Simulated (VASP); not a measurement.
# Nb (Im-3m) in VASP: single point with PBEsol

Aim: the single point of Nb with PBEsol.

Everything below comes from runs of VASP 6.6.1. Logs are shortened: lines on timing, memory, paths and dates and some standing lists are left out, and cuts for length are marked.

## 1. The cell of the first run

It takes space group Im-3m (No. 229, cubic). Conventional cell: a = 3.270 Å, b = 3.270 Å, c = 3.270 Å, α = 90.00°, β = 90.00°, γ = 90.00°. Within 3.7 Å of Nb (site symmetry m-3m) lie 14 Nb at 2.83 to 3.27 Å.

## 2. Single point, PBEsol

Input file INCAR:

```
ALGO = Normal
EDIFF = 1E-6
ENCUT = 500
GGA = PS
GGA_COMPAT = False
ISIF = 2
ISMEAR = 0
LASPH = True
LCHARG = False
LREAL = False
LWAVE = False
NBANDS = 12
NELM = 120
PREC = Accurate
SIGMA = 0.1
```

Input file KPOINTS:

```
k-points
0
Gamma
  9 9 9
```

Input file POSCAR:

```
Nb
1.0
   -1.6348318697      1.6348318697      1.6348318697
    1.6348318697     -1.6348318697      1.6348318697
    1.6348318697      1.6348318697     -1.6348318697
Nb
1
Direct
    0.0000000000      0.0000000000      0.0000000000
```

Potentials or basis: VASP PAW PBE potentials, release 64 (Nb_sv).

Run with:

```sh
$ cat potpaw_PBE.64/Nb_sv/POTCAR > POTCAR
$ mpirun -np 1 vasp_std > vasp.out
```

OUTCAR:

```text
EDIFF = 1E-6
   ENCUT = 500
   GGA = PS
   ISIF = 2
   ISMEAR = 0
   LASPH = True
   LREAL = False
   NELM = 120
   PREC = Accurate

 ion  position               nearest neighbor table
   1  0.000  0.000  0.000-

  LATTYP: Found a body centered cubic cell.
 ALAT       =     3.2696637394

  Lattice vectors:

 A1 = (  -1.6348318697,   1.6348318697,   1.6348318697)
 A2 = (   1.6348318697,  -1.6348318697,   1.6348318697)
 A3 = (   1.6348318697,   1.6348318697,  -1.6348318697)

Analysis of symmetry for initial positions (statically):
=====================================================================
 Subroutine PRICEL returns:
 Original cell was already a primitive cell.

 Routine SETGRP: Setting up the symmetry group for a
 body centered cubic supercell.

 Subroutine GETGRP returns: Found 48 space group operations
 (whereof 48 operations were pure point group operations)
 out of a pool of 48 trial point group operations.

The static configuration has the point symmetry O_h .

Analysis of symmetry for dynamics (positions and initial velocities):
=====================================================================
 Subroutine PRICEL returns:
 Original cell was already a primitive cell.

 Routine SETGRP: Setting up the symmetry group for a
 body centered cubic supercell.

 Subroutine GETGRP returns: Found 48 space group operations
 (whereof 48 operations were pure point group operations)
 out of a pool of 48 trial point group operations.

The dynamic configuration has the point symmetry O_h .

 Subroutine INISYM returns: Found 48 space group operations
 (whereof 48 operations are pure point group operations),
 and found     1 'primitive' translations

----------------------------------------------------------------------------------------

                                     Primitive cell

  volume of cell :      17.4775

  direct lattice vectors                    reciprocal lattice vectors
    -1.634831870  1.634831870  1.634831870     0.000000000  0.305841848  0.305841848
     1.634831870 -1.634831870  1.634831870     0.305841848  0.000000000  0.305841848
     1.634831870  1.634831870 -1.634831870     0.305841848  0.305841848  0.000000000

  length of vectors
     2.831611860  2.831611860  2.831611860     0.432525689  0.432525689  0.432525689

  position of ions in fractional coordinates (direct lattice)
     0.000000000  0.000000000  0.000000000

  ion indices of the primitive-cell ions
   primitive index   ion index
                 1           1

----------------------------------------------------------------------------------------

 KPOINTS: k-points

Automatic generation of k-mesh.
 Grid dimensions read from file:
 generate k-points for:    9    9    9

 Generating k-lattice:

  Cartesian coordinates                     Fractional coordinates (reciprocal lattice)
     0.000000000  0.033982428  0.033982428     0.111111111  0.000000000  0.000000000
     0.033982428  0.000000000  0.033982428     0.000000000  0.111111111  0.000000000
     0.033982428  0.033982428  0.000000000     0.000000000  0.000000000  0.111111111

  Length of vectors
     0.048058410  0.048058410  0.048058410

  Shift w.r.t. Gamma in fractional coordinates (k-lattice)
     0.000000000  0.000000000  0.000000000

 Subroutine IBZKPT returns following result:
 ===========================================

 Found     35 irreducible k-points:

 Following reciprocal coordinates:
            Coordinates               Weight
  0.000000  0.000000  0.000000      1.000000
  0.111111  0.000000  0.000000     12.000000
  0.222222  0.000000  0.000000     12.000000
  0.333333  0.000000  0.000000     12.000000
  0.444444  0.000000  0.000000     12.000000
  0.111111  0.111111  0.000000     24.000000
[... 16 lines left out ...]
 -0.333333  0.444444  0.111111     48.000000
 -0.444444 -0.444444  0.111111     24.000000
 [... further k-points ...]
   k-points           NKPTS =     35   k-points in BZ     NKDIM =     35   number of bands    NBANDS=     12
   number of dos      NEDOS =    301   number of ions     NIONS =      1
   total plane-waves  NPLWV =  13824
   dimension x,y,z NGX =    24 NGY =   24 NGZ =   24
   dimension x,y,z NGXF=    48 NGYF=   48 NGZF=   48
   ions per type =               1
   NGX,Y,Z   is equivalent  to a cutoff of  14.09, 14.09, 14.09 a.u.
   NGXF,Y,Z  is equivalent  to a cutoff of  28.18, 28.18, 28.18 a.u.
 SYSTEM =  unknown system
   PREC   = accura    normal or accurate (medium, high low for compatibility)
   ISTART =      0    job   : 0-new  1-cont  2-samecut
   ICHARG =      2    charge: 1-file 2-atom 10-const
   ISPIN  =      1    spin polarized calculation?
   LNONCOLLINEAR =      F non collinear calculations
   LSORBIT =      F    spin-orbit coupling
   LASPH  =      T    aspherical Exc in radial PAW
   ENCUT  =  500.0 eV  36.75 Ry    6.06 a.u.   5.16  5.16  5.16*2*pi/ulx,y,z
   NELM   =    120;   NELMIN=  2; NELMDL= -5     # of ELM steps
   EDIFF  = 0.1E-05   stopping-criterion for ELM
   LREAL  =      F    real-space projection
   EDIFFG = 0.1E-04   stopping-criterion for IOM
   NSW    =      0    number of steps for IOM
   IBRION =     -1    ionic relax: 0-MD 1-quasi-New 2-CG
   NFREE  =      0    steps in history (QN), initial steepest desc. (CG)
   ISIF   =      2    stress and relaxation
   ISYM   =      2    0-nonsym 1-usesym 2-fastsym
   POTIM  = 0.5000    time-step for ionic-motion
   TEBEG  =    0.0;   TEEND  =   0.0 temperature during run
   PSTRESS=    0.0 pullay stress
   NELECT =      13.0000    total number of electrons
   NUPDOWN=      -1.0000    fix difference up-down
   EMIN   =  10.00;   EMAX   =-10.00  energy-range for DOS
   EFERMI =   0.00;   METHOD = LEGACY
   ISMEAR =     0;   SIGMA  =   0.10  broadening in eV -4-tet -1-fermi 0-gaus
   EFERMI_NEDOS =   21; number of points for ismear=-14 and -15
   IALGO  =     38    algorithm
   IMIX   =      4    mixing-type and parameters
     AMIX     =   0.40;   BMIX     =  1.00
     AMIX_MAG =   1.60;   BMIX_MAG =  1.00
  volume/ion in A,a.u.               =      17.48       117.94
  Fermi-wavevector in a.u.,A,eV,Ry     =   1.483302  2.803034 29.935324  2.200184
  Thomas-Fermi vector in A             =   2.596980
   LORBIT       =      0    0 simple, 1 ext, 2 COOP (PROOUT), +10 PAW based schemes
   GGA     = PS    functional components
   LHFCALC =     F    Hartree Fock is set to
   AEXX    =    0.0000 exact exchange contribution
   IVDW    =     0    specifies the selected vdW correction
   LEPSILON=     F    determine dielectric tensor
   LRPA    =     F    only Hartree local field effects (RPA)
 non-spin polarized calculation
 Gauss-broadening in eV      SIGMA  =   0.10
  energy-cutoff  :      500.00
  volume of cell :       17.48
 maximum number of plane-waves:       454
 NGX is ok and might be reduce to    24

 number of electron      13.0000001 magnetization

 Free energy of the ion-electron system (eV)
  ---------------------------------------------------
  ext. energy  EPLUGINS =         0.00000000
  ---------------------------------------------------
  free energy    TOTEN  =       -10.96645149 eV

  energy without entropy =      -10.95896249  energy(sigma->0) =      -10.96270699

 E-fermi :  11.4739     XC(G=0): -12.7856

 val. band max:       11.4501503433   @ k =  -0.2222   0.3333   0.1111
 cond. band min:      11.4877970036   @ k =   0.3333   0.2222   0.0000
 fundamental gap:      0.0376466603
 Fermi energy:        11.4739372292

 k-point     1 :       0.0000    0.0000    0.0000
  band No.  band energies     occupation
      1     -42.7569      2.00000
      2     -18.0047      2.00000
      3     -18.0047      2.00000
      4     -18.0047      2.00000
      5       5.4450      2.00000
      6      11.8289      0.00000
      7      11.8289      0.00000
      8      11.8289      0.00000
      9      14.8410      0.00000
     10      14.8410      0.00000
     11      25.7635      0.00000
     12      25.7635      0.00000

 k-point     2 :       0.1111    0.0000    0.0000
  band No.  band energies     occupation
      1     -42.7249      2.00000
      2     -18.1943      2.00000
      3     -18.0619      2.00000
      4     -18.0064      2.00000
      5       5.9590      2.00000
      6      11.5154      0.55774
      7      11.7286      0.00032
      8      12.3344      0.00000
      9      14.4273      0.00000
     10      14.8463      0.00000
     11      26.1580      0.00000
     12      26.6613      0.00000

 k-point     3 :       0.2222    0.0000    0.0000
  band No.  band energies     occupation
      1     -42.6431      2.00000
      2     -18.6562      2.00000
      3     -18.2043      2.00000
      4     -18.0110      2.00000
      5       7.1519      2.00000
      6      10.8205      2.00000
      7      11.3741      1.84202
      8      13.7720      0.00000
      9      14.2362      0.00000
     10      14.9451      0.00000
     11      26.2692      0.00000
     12      28.0174      0.00000

 k-point     4 :       0.3333    0.0000    0.0000
  band No.  band energies     occupation
      1     -42.5484      2.00000
      2     -19.1542      2.00000
      3     -18.3618      2.00000
      4     -18.0164      2.00000
      5       7.8006      2.00000
      6      10.1524      2.00000
      7      11.9393      0.00000
      8      14.6608      0.00000
      9      15.2279      0.00000
     10      15.8597      0.00000
     11      24.7417      0.00000
     12      26.2622      0.00000

 k-point     5 :       0.4444    0.0000    0.0000
  band No.  band energies     occupation
      1     -42.4857      2.00000
      2     -19.4659      2.00000
      3     -18.4622      2.00000
      4     -18.0200      2.00000
      5       7.6466      2.00000
      6       9.7663      2.00000
      7      13.5299      0.00000
      8      14.9318      0.00000
      9      15.5491      0.00000
     10      17.7980      0.00000
     11      23.3756      0.00000
     12      24.3013      0.00000
[... 228 lines left out ...]
      1     -42.5327      2.00000
      2     -18.9571      2.00000
      3     -18.4457      2.00000
      4     -18.2334      2.00000
      5       8.5846      2.00000
      6      10.4569      2.00000
      7      11.4502      1.26343
      8      12.9677      0.00000
      9      15.0196      0.00000
     10      16.2367      0.00000
     11      25.7448      0.00000
     12      28.4244      0.00000

 k-point    22 :      -0.4444    0.4444    0.1111
  band No.  band energies     occupation
      1     -42.4630      2.00000
      2     -19.4142      2.00000
      3     -18.5296      2.00000
      4     -18.1462      2.00000
      5       8.0529      2.00000
      6      10.2988      2.00000
      7      11.9495      0.00000
      8      14.0300      0.00000
      9      17.1003      0.00000
     10      17.6822      0.00000
     11      23.9583      0.00000
     12      25.1782      0.00000

 k-point    23 :      -0.3333    0.4444    0.1111
  band No.  band energies     occupation
      1     -42.4593      2.00000
      2     -19.2397      2.00000
      3     -18.6343      2.00000
      4     -18.2435      2.00000
      5       8.8063      2.00000
      6      10.2177      2.00000
      7      11.2481      1.99859
      8      13.7029      0.00000
      9      16.0316      0.00000
     10      18.1310      0.00000
     11      24.4443      0.00000
     12      26.8787      0.00000

 k-point    24 :      -0.4444   -0.4444    0.1111
  band No.  band energies     occupation
      1     -42.4300      2.00000
      2     -19.3509      2.00000
      3     -18.7102      2.00000
      4     -18.2427      2.00000
      5       8.6062      2.00000
      6      10.5614      2.00000
      7      11.0016      2.00000
      8      13.8244      0.00000
      9      16.8373      0.00000
     10      19.8105      0.00000
     11      23.0871      0.00000
     12      25.6896      0.00000

 [... further k-points ...]

------------------------ aborting loop because EDIFF is reached ----------------------------------------

  FORCE on cell =-STRESS in cart. coord.  units (eV):
  Direction    XX          YY          ZZ          XY          YZ          ZX
  --------------------------------------------------------------------------------------
  -------------------------------------------------------------------------------------
  Total       -0.0420526     -0.0420526     -0.0420526     -0.0000000     -0.0000000      0.0000000
  in kB       -3.8549952     -3.8549952     -3.8549952     -0.0000000     -0.0000000      0.0000000
  external PRESSURE =      -3.8549952 kB  Pullay stress =       0.0000000 kB

 VOLUME and BASIS-vectors are now :
 -----------------------------------------------------------------------------
  energy-cutoff  :      500.00
  volume of cell :       17.48
      direct lattice vectors                 reciprocal lattice vectors
    -1.634831870  1.634831870  1.634831870     0.000000000  0.305841848  0.305841848
     1.634831870 -1.634831870  1.634831870     0.305841848  0.000000000  0.305841848
     1.634831870  1.634831870 -1.634831870     0.305841848  0.305841848  0.000000000

 POSITION                                       TOTAL-FORCE (eV/Angst)
 -----------------------------------------------------------------------------------
      0.00000      0.00000      0.00000         0.000000      0.000000      0.000000
 -----------------------------------------------------------------------------------
    total drift:                               -0.000000     -0.000000     -0.000000

  FREE ENERGIE OF THE ION-ELECTRON SYSTEM (eV)
  ---------------------------------------------------
  free  energy   TOTEN  =       -10.9664514948 eV

  energy  without entropy=      -10.9589624851  energy(sigma->0) =      -10.96270699
```

It took 6.9 s on 1 thread of Intel Xeon 8481C, shared host; peak memory 0.14 GiB.

Results:

| Property | Result |
| --- | --- |
| Free energy | -10.9665 eV |
| Pressure | -0.4 GPa |
| Band gap on the k mesh | zero (an odd number of electrons rules out a gap without spin polarisation) |

Levels at points of the mesh, in eV from the Fermi level:
```csv
k point,band 2,band 3,band 4,band 5,band 6,band 7,band 8,band 9,band 10,band 11
"(0.00, 0.00, 0.00)",-29.48,-29.48,-29.48,-6.03,0.35,0.35,0.35,3.37,3.37,14.29
```

Caveat: the PAW data sets were made with another functional, which shifts forces and pressure a little.

The gap in the log of VASP goes by the Fermi energy; the results here count the filled bands.